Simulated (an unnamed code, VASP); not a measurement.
**W2S5 in VASP and in the unnamed code**

```
W S
1.0
     4.78162   -2.76067    0.00000
     1.59387   -0.92022   -7.47445
     6.37549    5.52134    0.00000
W S
4 10
Cartesian
  4.8208 -0.9488 -7.4593
  7.9035 -0.8657 -7.4592
  6.2953 1.8703 -7.4592
  9.6076 1.8208 -7.4593
  9.7021 3.6007 -5.8853
  6.4008 -1.7965 -5.8918
  4.7036 0.9102 -5.9007
  7.9390 0.9928 -5.9007
  6.3501 3.6370 -5.8918
  8.1092 4.5204 -1.5601
  4.8071 -0.8770 -1.5516
  3.1098 1.8307 -1.5432
  6.3449 1.9129 -1.5432
  9.5385 1.7967 -1.5516
```

Change from the starting cell: W vacancy (site a), charge +0, atoms relaxed at the host's cell.

Alike in both runs: functional PBE; k mesh 4 × 3 × 4; occupations gaussian, width 0.01 eV; collinear spin.

The unnamed code relaxed the structure, and its values are those at the end. VASP's run is a single point on that final structure, the one shown.

|  | VASP | unnamed code |
| --- | --- | --- |
| version | VASP 6.6.1 | unnamed code |
| potentials or method | VASP PAW PBE potentials, release 64 (W_sv, S) | scalar-relativistic, plane waves, PAW |
| plane-wave cutoff (eV) | 520 | 420 |
| valence electrons in the cell | 116 | 116 |

VASP gave:

- gap on the k mesh at the Fermi level (eV): none
- rms of the force components (eV/Å): 0.014
- net moment per atom (μB): 0.03
- size of the moment on the site where the two differ most (μB): 0.05

**Question.** Estimate the unnamed code's values.

**Answer.** gap on the k mesh at the Fermi level (eV): none; rms of the force components (eV/Å): 0.011; net moment per atom (μB): 0.03; size of the moment on the site where the two differ most (μB): 0.08.

Site moments also hang on the region over which each program counts them. A gap of «none» marks a metal or a gap that the smearing closes.

Spin-orbit coupling is off throughout.

Run times:

- unnamed code: 167 s of wall time on 4 threads of an Arm Neoverse V2, started by `dft run input.yaml --threads 4 --pin off --max-ram 8192MiB --backend cpu --events-out ev --progress --plain --runs-dir out`.

Each run was timed once on a shared host, so it is rough. The unnamed code's time covers its whole relaxation, of 4 steps. The unnamed code was a development build. These times show the scale of the cost.
